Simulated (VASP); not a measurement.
# Tl (R-3) in VASP: single point with PBE

Aim: the single point of Tl with PBE.

Program: VASP 6.6.1. These are calculated values, not measurements. Logs are shortened: lines on timing, memory, paths and dates and some standing lists are left out, and cuts for length are marked.

## Step 1: The cell of the first run

The structure is trigonal, space group R-3 (No. 148). Conventional cell: a = 12.322 Å, b = 12.322 Å, c = 4.875 Å, α = 90.00°, β = 90.00°, γ = 120.00°. Tl (site symmetry 1) has 2 Tl at 2.34 Å within 3.1 Å.

## Step 2: Single point, PBE

Contents of INCAR:

```
SYSTEM = Tl
PREC = Accurate
ENCUT = 520
EDIFF = 1E-6
ISMEAR = -1
SIGMA = 0.1
LREAL = .FALSE.
LASPH = .TRUE.
NELM = 100
ALGO = Normal
ISIF = 2
LWAVE = .FALSE.
LCHARG = .FALSE.
GGA = PE
NBANDS = 48
```

Contents of KPOINTS:

```
Automatic mesh
0
G
  7 7 7
  0 0 0
```

Contents of POSCAR:

```
Tl
1.0
    6.1612250000      3.5571880000      1.6250760000
   -6.1612250000      3.5571880000      1.6250760000
    0.0000000000     -7.1143760000      1.6250760000
Tl
6
Direct
    0.2509000000      0.1483000000      0.9173000000
    0.9173000000      0.2509000000      0.1483000000
    0.1483000000      0.9173000000      0.2509000000
    0.7491000000      0.8517000000      0.0827000000
    0.0827000000      0.7491000000      0.8517000000
    0.8517000000      0.0827000000      0.7491000000
```

Potentials or basis: VASP PAW PBE potentials, release 64 (Tl_d).

On the command line:

```sh
$ cat potpaw_PBE.64/Tl_d/POTCAR > POTCAR
$ mpirun -np 1 vasp_std > vasp.out
```

OUTCAR:

```text
SYSTEM = Tl
   PREC = Accurate
   ENCUT = 520
   EDIFF = 1E-6
   ISMEAR = -1
   LREAL = .FALSE.
   LASPH = .TRUE.
   NELM = 100
   ISIF = 2
   GGA = PE

 ion  position               nearest neighbor table
   1  0.251  0.148  0.917-   6 2.34   5 2.34   2 3.65   3 3.65   2 3.99   3 3.99   4 4.02
   2  0.917  0.251  0.148-   4 2.34   6 2.34   3 3.65   1 3.65   1 3.99   3 3.99   5 4.02
   3  0.148  0.917  0.251-   4 2.34   5 2.34   2 3.65   1 3.65   2 3.99   1 3.99   6 4.02
   4  0.749  0.852  0.083-   3 2.34   2 2.34   5 3.65   6 3.65   5 3.99   6 3.99   1 4.02
   5  0.083  0.749  0.852-   1 2.34   3 2.34   6 3.65   4 3.65   4 3.99   6 3.99   2 4.02
   6  0.852  0.083  0.749-   1 2.34   2 2.34   5 3.65   4 3.65   5 3.99   4 3.99   3 4.02

  LATTYP: Found a trigonal (rhomboedric) cell.
 ALAT       =     7.2976127585
 COS(alpha) =    -0.4256158172

  Lattice vectors:

 A1 = (   6.1612250000,   3.5571880000,   1.6250760000)
 A2 = (  -6.1612250000,   3.5571880000,   1.6250760000)
 A3 = (   0.0000000000,  -7.1143760000,   1.6250760000)

Analysis of symmetry for initial positions (statically):
=====================================================================
 Subroutine PRICEL returns:
 Original cell was already a primitive cell.

 Routine SETGRP: Setting up the symmetry group for a
 trigonal (rhombohedral) supercell.

 Subroutine GETGRP returns: Found  6 space group operations
 (whereof  6 operations were pure point group operations)
 out of a pool of 12 trial point group operations.

The static configuration has the point symmetry S_6 .

Analysis of symmetry for dynamics (positions and initial velocities):
=====================================================================
 Subroutine PRICEL returns:
 Original cell was already a primitive cell.

 Routine SETGRP: Setting up the symmetry group for a
 trigonal (rhombohedral) supercell.

 Subroutine GETGRP returns: Found  6 space group operations
 (whereof  6 operations were pure point group operations)
 out of a pool of 12 trial point group operations.

The dynamic configuration has the point symmetry S_6 .

 Subroutine INISYM returns: Found  6 space group operations
 (whereof  6 operations are pure point group operations),
 and found     1 'primitive' translations

----------------------------------------------------------------------------------------

                                     Primitive cell

  volume of cell :     213.6972

  direct lattice vectors                    reciprocal lattice vectors
     6.161225000  3.557188000  1.625076000     0.081152693  0.046853488  0.205118612
    -6.161225000  3.557188000  1.625076000    -0.081152693  0.046853488  0.205118612
     0.000000000 -7.114376000  1.625076000     0.000000000 -0.093706977  0.205118612

  length of vectors
     7.297612759  7.297612759  7.297617274     0.225509764  0.225509764  0.225509739

  position of ions in fractional coordinates (direct lattice)
     0.250900000  0.148300000  0.917300000
     0.917300000  0.250900000  0.148300000
     0.148300000  0.917300000  0.250900000
     0.749100000  0.851700000  0.082700000
     0.082700000  0.749100000  0.851700000
     0.851700000  0.082700000  0.749100000

  ion indices of the primitive-cell ions
   primitive index   ion index
                 1           1
                 2           2
                 3           3
                 4           4
                 5           5
                 6           6

----------------------------------------------------------------------------------------

 KPOINTS: Automatic mesh

Automatic generation of k-mesh.
 Grid dimensions read from file:
 generate k-points for:    7    7    7

 Generating k-lattice:

  Cartesian coordinates                     Fractional coordinates (reciprocal lattice)
     0.011593242  0.006693355  0.029302659     0.142857143 -0.000000000  0.000000000
    -0.011593242  0.006693355  0.029302659    -0.000000000  0.142857143  0.000000000
     0.000000000 -0.013386711  0.029302659     0.000000000  0.000000000  0.142857143

  Length of vectors
     0.032215681  0.032215681  0.032215677

  Shift w.r.t. Gamma in fractional coordinates (k-lattice)
     0.000000000  0.000000000  0.000000000

 Subroutine IBZKPT returns following result:
 ===========================================

 Found     60 irreducible k-points:

 Following reciprocal coordinates:
            Coordinates               Weight
  0.000000  0.000000  0.000000      1.000000
  0.142857  0.000000 -0.000000      6.000000
  0.285714  0.000000 -0.000000      6.000000
  0.428571  0.000000 -0.000000      6.000000
  0.142857  0.142857 -0.000000      6.000000
  0.285714  0.142857 -0.000000      6.000000
[... 16 lines left out ...]
  0.142857  0.142857  0.142857      2.000000
  0.285714  0.142857  0.142857      6.000000
 [... further k-points ...]
   k-points           NKPTS =     60   k-points in BZ     NKDIM =     60   number of bands    NBANDS=     48
   number of dos      NEDOS =    301   number of ions     NIONS =      6
   total plane-waves  NPLWV = 157464
   dimension x,y,z NGX =    54 NGY =   54 NGZ =   54
   dimension x,y,z NGXF=   108 NGYF=  108 NGZF=  108
   ions per type =               6
   NGX,Y,Z   is equivalent  to a cutoff of  12.30, 12.30, 12.30 a.u.
   NGXF,Y,Z  is equivalent  to a cutoff of  24.60, 24.60, 24.60 a.u.
 SYSTEM =  Tl
   PREC   = accura    normal or accurate (medium, high low for compatibility)
   ISTART =      0    job   : 0-new  1-cont  2-samecut
   ICHARG =      2    charge: 1-file 2-atom 10-const
   ISPIN  =      1    spin polarized calculation?
   LNONCOLLINEAR =      F non collinear calculations
   LSORBIT =      F    spin-orbit coupling
   LASPH  =      T    aspherical Exc in radial PAW
   ENCUT  =  520.0 eV  38.22 Ry    6.18 a.u.  13.57 13.57 13.57*2*pi/ulx,y,z
   NELM   =    100;   NELMIN=  2; NELMDL= -5     # of ELM steps
   EDIFF  = 0.1E-05   stopping-criterion for ELM
   LREAL  =      F    real-space projection
   EDIFFG = 0.1E-04   stopping-criterion for IOM
   NSW    =      0    number of steps for IOM
   IBRION =     -1    ionic relax: 0-MD 1-quasi-New 2-CG
   NFREE  =      0    steps in history (QN), initial steepest desc. (CG)
   ISIF   =      2    stress and relaxation
   ISYM   =      2    0-nonsym 1-usesym 2-fastsym
   POTIM  = 0.5000    time-step for ionic-motion
   TEBEG  =    0.0;   TEEND  =   0.0 temperature during run
   PSTRESS=    0.0 pullay stress
   NELECT =      78.0000    total number of electrons
   NUPDOWN=      -1.0000    fix difference up-down
   EMIN   =  10.00;   EMAX   =-10.00  energy-range for DOS
   EFERMI =   0.00;   METHOD = LEGACY
   ISMEAR =    -1;   SIGMA  =   0.10  broadening in eV -4-tet -1-fermi 0-gaus
   EFERMI_NEDOS =   21; number of points for ismear=-14 and -15
   IALGO  =     38    algorithm
   IMIX   =      4    mixing-type and parameters
     AMIX     =   0.40;   BMIX     =  1.00
     AMIX_MAG =   1.60;   BMIX_MAG =  1.00
  volume/ion in A,a.u.               =      35.62       240.35
  Fermi-wavevector in a.u.,A,eV,Ry     =   1.169967  2.210916 18.623949  1.368822
  Thomas-Fermi vector in A             =   2.306432
   LORBIT       =      0    0 simple, 1 ext, 2 COOP (PROOUT), +10 PAW based schemes
   GGA     = PE    functional components
   LHFCALC =     F    Hartree Fock is set to
   AEXX    =    0.0000 exact exchange contribution
   IVDW    =     0    specifies the selected vdW correction
   LEPSILON=     F    determine dielectric tensor
   LRPA    =     F    only Hartree local field effects (RPA)
 non-spin polarized calculation
  energy-cutoff  :      520.00
  volume of cell :      213.70
 maximum number of plane-waves:      5781
 NGX is ok and might be reduce to    54

 number of electron      78.0000016 magnetization

 Free energy of the ion-electron system (eV)
  ---------------------------------------------------
  ext. energy  EPLUGINS =         0.00000000
  ---------------------------------------------------
  free energy    TOTEN  =        -0.37675331 eV

  energy without entropy =       -0.26145771  energy(sigma->0) =       -0.31910551

 E-fermi :   4.6567     XC(G=0):  -8.8175

 val. band max:        4.6518867462   @ k =   0.4286  -0.1429  -0.4286
 cond. band min:       4.6642223334   @ k =  -0.2857  -0.2857   0.1429
 fundamental gap:      0.0123355872
 Fermi energy:         4.6567136918

 k-point     1 :       0.0000    0.0000    0.0000
  band No.  band energies     occupation
      1     -10.0529      2.00000
      2      -9.9004      2.00000
      3      -9.9004      2.00000
      4      -9.4871      2.00000
      5      -9.4871      2.00000
      6      -9.3267      2.00000
[... 40 lines left out ...]
     47       9.1384      0.00000
     48       9.1384      0.00000

 k-point     2 :       0.1429    0.0000   -0.0000
  band No.  band energies     occupation
      1     -10.0547      2.00000
      2      -9.8994      2.00000
      3      -9.8962      2.00000
      4      -9.4906      2.00000
      5      -9.4890      2.00000
      6      -9.3271      2.00000
[... 40 lines left out ...]
     47       9.1651      0.00000
     48       9.6333      0.00000

 k-point     3 :       0.2857    0.0000   -0.0000
  band No.  band energies     occupation
      1     -10.0587      2.00000
      2      -9.8973      2.00000
      3      -9.8865      2.00000
      4      -9.4985      2.00000
      5      -9.4934      2.00000
      6      -9.3279      2.00000
[... 40 lines left out ...]
     47       9.0355      0.00000
     48       9.5575      0.00000

 k-point     4 :       0.4286    0.0000   -0.0000
  band No.  band energies     occupation
      1     -10.0618      2.00000
      2      -9.8957      2.00000
      3      -9.8785      2.00000
      4      -9.5049      2.00000
      5      -9.4971      2.00000
      6      -9.3287      2.00000
[... 958 lines left out ...]
     47       7.8702      0.00000
     48       9.7207      0.00000

 k-point    23 :       0.1429    0.1429    0.1429
  band No.  band energies     occupation
      1     -10.0611      2.00000
      2      -9.8888      2.00000
      3      -9.8888      2.00000
      4      -9.5002      2.00000
      5      -9.5002      2.00000
      6      -9.3276      2.00000
[... 40 lines left out ...]
     47       9.7546      0.00000
     48       9.7546      0.00000

 k-point    24 :       0.2857    0.1429    0.1429
  band No.  band energies     occupation
      1     -10.0654      2.00000
      2      -9.8865      2.00000
      3      -9.8798      2.00000
      4      -9.5053      2.00000
      5      -9.5022      2.00000
      6      -9.3302      2.00000
[... 40 lines left out ...]
     47       9.3345      0.00000
     48       9.5272      0.00000

 [... further k-points ...]

------------------------ aborting loop because EDIFF is reached ----------------------------------------

  FORCE on cell =-STRESS in cart. coord.  units (eV):
  Direction    XX          YY          ZZ          XY          YZ          ZX
  --------------------------------------------------------------------------------------
  -------------------------------------------------------------------------------------
  Total       42.0139863     42.0140592     16.2626248     -0.0000008      0.0000000      0.0000000
  in kB      314.9964486    314.9969955    121.9277083     -0.0000063      0.0000000      0.0000000
  external PRESSURE =     250.6403841 kB  Pullay stress =       0.0000000 kB

 VOLUME and BASIS-vectors are now :
 -----------------------------------------------------------------------------
  energy-cutoff  :      520.00
  volume of cell :      213.70
      direct lattice vectors                 reciprocal lattice vectors
     6.161225000  3.557188000  1.625076000     0.081152693  0.046853488  0.205118612
    -6.161225000  3.557188000  1.625076000    -0.081152693  0.046853488  0.205118612
     0.000000000 -7.114376000  1.625076000     0.000000000 -0.093706977  0.205118612

 POSITION                                       TOTAL-FORCE (eV/Angst)
 -----------------------------------------------------------------------------------
      0.63214     -5.10599      2.13941         2.195400      7.049497      6.795619
      4.10584      3.10045      2.13941        -7.202739     -1.623474      6.795619
     -4.73798      2.00554      2.13941         5.007338     -5.426023      6.795619
     -0.63214      5.10599      2.73582        -2.195400     -7.049497     -6.795619
     -4.10584     -3.10045      2.73582         7.202739      1.623474     -6.795619
      4.73798     -2.00554      2.73582        -5.007338      5.426023     -6.795619
 -----------------------------------------------------------------------------------
    total drift:                               -0.000000      0.000000      0.000000

  FREE ENERGIE OF THE ION-ELECTRON SYSTEM (eV)
  ---------------------------------------------------
  free  energy   TOTEN  =        -0.3767533055 eV

  energy  without entropy=       -0.2614577090  energy(sigma->0) =       -0.31910551
```

It took 8.2 min on 1 thread of Intel Xeon Platinum 8559C (Emerald Rapids), shared host; peak memory 0.65 GiB.

What came out:

* Free energy: -0.3768 eV
* Pressure: 25.1 GPa
* Largest force: 10.035 eV/Å
* Band gap on the k mesh: zero (bands 39 and 40 overlap by 1.39 eV)

Forces in eV/Å, atoms in the order of the input:
```
Tl   2.195  7.049  6.796
Tl  -7.203 -1.623  6.796
Tl   5.007 -5.426  6.796
Tl  -2.195 -7.049 -6.796
Tl   7.203  1.623 -6.796
Tl  -5.007  5.426 -6.796
```

Levels at points of the mesh, in eV from the Fermi level:
| k point | band 35 | band 36 | band 37 | band 38 | band 39 | band 40 | band 41 | band 42 | band 43 | band 44 |
| --- | --- | --- | --- | --- | --- | --- | --- | --- | --- | --- |
| (0.00, 0.00, 0.00) | -4.92 | -2.74 | -2.67 | -0.19 | 0.27 | 0.27 | 1.78 | 2.18 | 2.28 | 2.28 |

Caveat: the stress differs along the axes, from 12 to 31 GPa; spin-orbit coupling is left out, which moves the levels of the heavy elements; forces of over 1 eV/Å act on the atoms, so gaps and moduli don't describe the material at rest.
